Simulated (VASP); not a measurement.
# InBCl4 (F-43m) in VASP: further runs

InBCl4 is run at these levels: PBE; tasks: single point.

All numbers are computed with VASP 6.6.1; they aren't measurements. Logs are shortened: lines on timing, memory, paths and dates and some standing lists are left out, and cuts for length are marked.

### Step 1. The cell of the first run

It takes space group F-43m (No. 216, cubic). Conventional cell: a = 8.165 Å, b = 8.165 Å, c = 8.165 Å, α = 90.00°, β = 90.00°, γ = 90.00°. Within 3.8 Å of Cl (site symmetry 3m) lie 6 Cl at 2.89 Å and 3 B at 3.38 Å and 3 In at 3.38 Å. B (site symmetry -43m) has 12 Cl at 3.38 Å and 4 In at 3.54 Å within 4.5 Å. In (site symmetry -43m) has 12 Cl at 3.38 Å and 4 B at 3.54 Å within 4.5 Å.

### Step 2. Single point, PBE

INCAR

```
PREC     = Accurate       # precision mode
ENCUT    = 500            # plane-wave cutoff, eV
EDIFF    = 1E-6           # SCF threshold, eV
ISMEAR   = 1              # smearing method
SIGMA    = 0.05           # smearing width, eV
LREAL    = False          # projectors in reciprocal space
LASPH    = True           # aspherical terms in the spheres
NELM     = 120            # most SCF steps
ALGO     = Normal         # electronic algorithm
ISIF     = 2              # what is computed and relaxed
LWAVE    = False          # write WAVECAR
LCHARG   = False          # write CHGCAR
GGA      = PE             # functional
NBANDS   = 31             # bands
GGA_COMPAT= False
```

KPOINTS

```
Automatic mesh
0
Gamma
  4 4 4
```

POSCAR

```
InBCl4
1.0
    0.0000000000      4.0822750000      4.0822750000
    4.0822750000      0.0000000000      4.0822750000
    4.0822750000      4.0822750000      0.0000000000
Cl B In
4 1 1
Direct
    0.6250000000      0.6250000000      0.6250000000
    0.1250000000      0.6250000000      0.6250000000
    0.6250000000      0.6250000000      0.1250000000
    0.6250000000      0.1250000000      0.6250000000
    0.0000000000      0.0000000000      0.0000000000
    0.2500000000      0.2500000000      0.2500000000
```

Potentials or basis: VASP PAW PBE potentials, release 64 (Cl, B, In_d).

The run is started by

```sh
$ cat potpaw_PBE.64/Cl/POTCAR potpaw_PBE.64/B/POTCAR potpaw_PBE.64/In_d/POTCAR > POTCAR
$ mpirun -np 1 vasp_std > vasp.out
```

OUTCAR:

```text
PREC = Accurate
   ENCUT = 500
   EDIFF = 1E-6
   ISMEAR = 1
   LREAL = False
   LASPH = True
   NELM = 120
   ISIF = 2
   GGA = PE

 ion  position               nearest neighbor table
   1  0.625  0.625  0.625-
   2  0.125  0.625  0.625-
   3  0.625  0.625  0.125-
   4  0.625  0.125  0.625-
   5  0.000  0.000  0.000-
   6  0.250  0.250  0.250-

  LATTYP: Found a face centered cubic cell.
 ALAT       =     8.1645500000

  Lattice vectors:

 A1 = (   0.0000000000,   4.0822750000,   4.0822750000)
 A2 = (   4.0822750000,   0.0000000000,   4.0822750000)
 A3 = (   4.0822750000,   4.0822750000,   0.0000000000)

Analysis of symmetry for initial positions (statically):
=====================================================================
 Subroutine PRICEL returns:
 Original cell was already a primitive cell.

 Routine SETGRP: Setting up the symmetry group for a
 face centered cubic supercell.

 Subroutine GETGRP returns: Found 24 space group operations
 (whereof 24 operations were pure point group operations)
 out of a pool of 48 trial point group operations.

The static configuration has the point symmetry T_d .

Analysis of symmetry for dynamics (positions and initial velocities):
=====================================================================
 Subroutine PRICEL returns:
 Original cell was already a primitive cell.

 Routine SETGRP: Setting up the symmetry group for a
 face centered cubic supercell.

 Subroutine GETGRP returns: Found 24 space group operations
 (whereof 24 operations were pure point group operations)
 out of a pool of 48 trial point group operations.

The dynamic configuration has the point symmetry T_d .

 Subroutine INISYM returns: Found 24 space group operations
 (whereof 24 operations are pure point group operations),
 and found     1 'primitive' translations

----------------------------------------------------------------------------------------

                                     Primitive cell

  volume of cell :     136.0620

  direct lattice vectors                    reciprocal lattice vectors
     0.000000000  4.082275000  4.082275000    -0.122480725  0.122480725  0.122480725
     4.082275000  0.000000000  4.082275000     0.122480725 -0.122480725  0.122480725
     4.082275000  4.082275000  0.000000000     0.122480725  0.122480725 -0.122480725

  length of vectors
     5.773208670  5.773208670  5.773208670     0.212142838  0.212142838  0.212142838

  position of ions in fractional coordinates (direct lattice)
     0.625000000  0.625000000  0.625000000
     0.125000000  0.625000000  0.625000000
     0.625000000  0.625000000  0.125000000
     0.625000000  0.125000000  0.625000000
     0.000000000  0.000000000  0.000000000
     0.250000000  0.250000000  0.250000000

  ion indices of the primitive-cell ions
   primitive index   ion index
                 1           1
                 2           2
                 3           3
                 4           4
                 5           5
                 6           6

----------------------------------------------------------------------------------------

 KPOINTS: Automatic mesh

Automatic generation of k-mesh.
 Grid dimensions read from file:
 generate k-points for:    4    4    4

 Generating k-lattice:

  Cartesian coordinates                     Fractional coordinates (reciprocal lattice)
    -0.030620181  0.030620181  0.030620181     0.250000000  0.000000000  0.000000000
     0.030620181 -0.030620181  0.030620181     0.000000000  0.250000000  0.000000000
     0.030620181  0.030620181 -0.030620181     0.000000000  0.000000000  0.250000000

  Length of vectors
     0.053035709  0.053035709  0.053035709

  Shift w.r.t. Gamma in fractional coordinates (k-lattice)
     0.000000000  0.000000000  0.000000000

 Subroutine IBZKPT returns following result:
 ===========================================

 Found      8 irreducible k-points:

 Following reciprocal coordinates:
            Coordinates               Weight
  0.000000  0.000000  0.000000      1.000000
  0.250000  0.000000  0.000000      8.000000
  0.500000  0.000000  0.000000      4.000000
  0.250000  0.250000  0.000000      6.000000
  0.500000  0.250000  0.000000     24.000000
 -0.250000  0.250000  0.000000     12.000000
  0.500000  0.500000  0.000000      3.000000
 -0.250000  0.500000  0.250000      6.000000
   k-points           NKPTS =      8   k-points in BZ     NKDIM =      8   number of bands    NBANDS=     31
   number of dos      NEDOS =    301   number of ions     NIONS =      6
   total plane-waves  NPLWV =  74088
   dimension x,y,z NGX =    42 NGY =   42 NGZ =   42
   dimension x,y,z NGXF=    84 NGYF=   84 NGZF=   84
   ions per type =               4   1   1
   NGX,Y,Z   is equivalent  to a cutoff of  12.09, 12.09, 12.09 a.u.
   NGXF,Y,Z  is equivalent  to a cutoff of  24.19, 24.19, 24.19 a.u.
 SYSTEM =  unknown system
   PREC   = accura    normal or accurate (medium, high low for compatibility)
   ISTART =      0    job   : 0-new  1-cont  2-samecut
   ICHARG =      2    charge: 1-file 2-atom 10-const
   ISPIN  =      1    spin polarized calculation?
   LNONCOLLINEAR =      F non collinear calculations
   LSORBIT =      F    spin-orbit coupling
   LASPH  =      T    aspherical Exc in radial PAW
   ENCUT  =  500.0 eV  36.75 Ry    6.06 a.u.  10.53 10.53 10.53*2*pi/ulx,y,z
   NELM   =    120;   NELMIN=  2; NELMDL= -5     # of ELM steps
   EDIFF  = 0.1E-05   stopping-criterion for ELM
   LREAL  =      F    real-space projection
[... 7 lines left out ...]
   TEBEG  =    0.0;   TEEND  =   0.0 temperature during run
   PSTRESS=    0.0 pullay stress
   NELECT =      44.0000    total number of electrons
   NUPDOWN=      -1.0000    fix difference up-down
   EMIN   =  10.00;   EMAX   =-10.00  energy-range for DOS
   EFERMI =   0.00;   METHOD = LEGACY
   ISMEAR =     1;   SIGMA  =   0.05  broadening in eV -4-tet -1-fermi 0-gaus
   EFERMI_NEDOS =   21; number of points for ismear=-14 and -15
   IALGO  =     38    algorithm
   IMIX   =      4    mixing-type and parameters
     AMIX     =   0.40;   BMIX     =  1.00
     AMIX_MAG =   1.60;   BMIX_MAG =  1.00
  volume/ion in A,a.u.               =      22.68       153.03
  Fermi-wavevector in a.u.,A,eV,Ry     =   1.123691  2.123468 17.179816  1.262681
  Thomas-Fermi vector in A             =   2.260358
   LORBIT       =      0    0 simple, 1 ext, 2 COOP (PROOUT), +10 PAW based schemes
   GGA     = PE    functional components
   LHFCALC =     F    Hartree Fock is set to
   AEXX    =    0.0000 exact exchange contribution
   IVDW    =     0    specifies the selected vdW correction
   LEPSILON=     F    determine dielectric tensor
   LRPA    =     F    only Hartree local field effects (RPA)
 non-spin polarized calculation
 Methfessel and Paxton  Order N= 1 SIGMA  =   0.05
  energy-cutoff  :      500.00
  volume of cell :      136.06
 maximum number of plane-waves:      3479
   NGX = 21   NGY = 21   NGZ = 21

 number of electron      44.0000000 magnetization

 Free energy of the ion-electron system (eV)
  ---------------------------------------------------
  ext. energy  EPLUGINS =         0.00000000
  ---------------------------------------------------
  free energy    TOTEN  =       -10.99227076 eV

  energy without entropy =      -10.99241157  energy(sigma->0) =      -10.99231770

 E-fermi :   3.0759     XC(G=0):  -9.2269

 val. band max:        3.0721641222   @ k =   0.0000   0.0000   0.0000
 cond. band min:       3.0922112583   @ k =   0.5000   0.5000   0.0000
 fundamental gap:      0.0200471360
 Fermi energy:         3.0758737424

 k-point     1 :       0.0000    0.0000    0.0000
  band No.  band energies     occupation
      1     -12.8004      2.00000
      2     -10.9043      2.00000
      3     -10.9043      2.00000
      4     -10.9043      2.00000
      5     -10.7666      2.00000
      6     -10.7666      2.00000
[... 23 lines left out ...]
     30      11.9648      0.00000
     31      12.1015      0.00000

 k-point     2 :       0.2500    0.0000    0.0000
  band No.  band energies     occupation
      1     -12.6316      2.00000
      2     -11.1303      2.00000
      3     -10.9274      2.00000
      4     -10.9274      2.00000
      5     -10.7691      2.00000
      6     -10.7691      2.00000
[... 23 lines left out ...]
     30      12.3017      0.00000
     31      12.6628      0.00000

 k-point     3 :       0.5000    0.0000    0.0000
  band No.  band energies     occupation
      1     -12.3781      2.00000
      2     -11.4778      2.00000
      3     -10.9490      2.00000
      4     -10.9490      2.00000
      5     -10.7690      2.00000
      6     -10.7690      2.00000
[... 23 lines left out ...]
     30      11.5346      0.00000
     31      12.3032      0.00000

 k-point     4 :       0.2500    0.2500    0.0000
  band No.  band energies     occupation
      1     -12.5661      2.00000
      2     -11.2439      2.00000
      3     -10.8904      2.00000
      4     -10.8904      2.00000
      5     -10.7668      2.00000
      6     -10.7658      2.00000
[... 23 lines left out ...]
     30      11.9151      0.00000
     31      12.9778      0.00000

 k-point     5 :       0.5000    0.2500    0.0000
  band No.  band energies     occupation
      1     -12.2625      2.00000
      2     -11.6177      2.00000
      3     -10.9169      2.00000
      4     -10.9011      2.00000
      5     -10.7687      2.00000
      6     -10.7674      2.00000
[... 23 lines left out ...]
     30      11.8870      0.00000
     31      12.3660      0.00000

 k-point     6 :      -0.2500    0.2500    0.0000
  band No.  band energies     occupation
      1     -12.3881      2.00000
      2     -11.4623      2.00000
      3     -10.9472      2.00000
      4     -10.8942      2.00000
      5     -10.7704      2.00000
      6     -10.7649      2.00000
[... 23 lines left out ...]
     30      12.1309      0.00000
     31      12.4903      0.00000

 k-point     7 :       0.5000    0.5000    0.0000
  band No.  band energies     occupation
      1     -11.9584      2.00000
      2     -11.9526      2.00000
      3     -10.8606      2.00000
      4     -10.8606      2.00000
      5     -10.7649      2.00000
      6     -10.7623      2.00000
[... 23 lines left out ...]
     30      12.0903      0.00000
     31      12.5503      0.00000

 k-point     8 :      -0.2500    0.5000    0.2500
  band No.  band energies     occupation
      1     -11.9574      2.00000
      2     -11.9439      2.00000
      3     -10.9281      2.00000
      4     -10.8616      2.00000
      5     -10.7695      2.00000
      6     -10.7673      2.00000
[... 23 lines left out ...]
     30      12.4339      0.00000
     31      12.5027      0.00000

------------------------ aborting loop because EDIFF is reached ----------------------------------------

  FORCE on cell =-STRESS in cart. coord.  units (eV):
  Direction    XX          YY          ZZ          XY          YZ          ZX
  --------------------------------------------------------------------------------------
  -------------------------------------------------------------------------------------
  Total        2.5851250      2.5851250      2.5851250      0.0000000     -0.0000000     -0.0000000
  in kB       30.4407512     30.4407512     30.4407512      0.0000000     -0.0000000     -0.0000000
  external PRESSURE =      30.4407512 kB  Pullay stress =       0.0000000 kB

 VOLUME and BASIS-vectors are now :
 -----------------------------------------------------------------------------
  energy-cutoff  :      500.00
  volume of cell :      136.06
      direct lattice vectors                 reciprocal lattice vectors
     0.000000000  4.082275000  4.082275000    -0.122480725  0.122480725  0.122480725
     4.082275000  0.000000000  4.082275000     0.122480725 -0.122480725  0.122480725
     4.082275000  4.082275000  0.000000000     0.122480725  0.122480725 -0.122480725

 POSITION                                       TOTAL-FORCE (eV/Angst)
 -----------------------------------------------------------------------------------
      5.10284      5.10284      5.10284         0.041134      0.041134      0.041134
      5.10284      3.06171      3.06171         0.041134     -0.041134     -0.041134
      3.06171      3.06171      5.10284        -0.041134     -0.041134      0.041134
      3.06171      5.10284      3.06171        -0.041134      0.041134     -0.041134
      0.00000      0.00000      0.00000        -0.000000     -0.000000     -0.000000
      2.04114      2.04114      2.04114        -0.000000     -0.000000     -0.000000
 -----------------------------------------------------------------------------------
    total drift:                               -0.000000     -0.000000     -0.000000

  FREE ENERGIE OF THE ION-ELECTRON SYSTEM (eV)
  ---------------------------------------------------
  free  energy   TOTEN  =       -10.9922707564 eV

  energy  without entropy=      -10.9924115724  energy(sigma->0) =      -10.99231770
```

Wall time 48 s (1 thread of Intel Xeon (Emerald Rapids), shared host); peak memory 0.26 GiB.

What came out:

| Item | Value |
| --- | --- |
| Free energy | -10.9923 eV |
| Pressure | 3.0 GPa |
| Band gap on the k mesh | zero (bands 22 and 23 overlap by 0.49 eV) |

Levels at points of the mesh, in eV from the Fermi level:
| k point | band 18 | band 19 | band 20 | band 21 | band 22 | band 23 | band 24 | band 25 | band 26 | band 27 |
| --- | --- | --- | --- | --- | --- | --- | --- | --- | --- | --- |
| (0.00, 0.00, 0.00) | -0.53 | -0.53 | -0.53 | 0.00 | 0.00 | 0.00 | 0.36 | 0.36 | 0.36 | 4.43 |
| (0.50, 0.00, 0.00) | -2.27 | -2.27 | -1.38 | -0.52 | 0.12 | 0.12 | 0.62 | 0.90 | 0.90 | 4.22 |
| (0.50, 0.50, 0.00) | -2.25 | -2.19 | -2.17 | -0.94 | 0.02 | 0.02 | 0.86 | 0.86 | 0.93 | 4.03 |

Caveat: the cell stands under pressure; spin-orbit coupling is left out, which moves the levels of the heavy elements.

(Part 1 of 2 ends here.)

The gap in the log of VASP goes by the Fermi energy; the results here count the filled bands.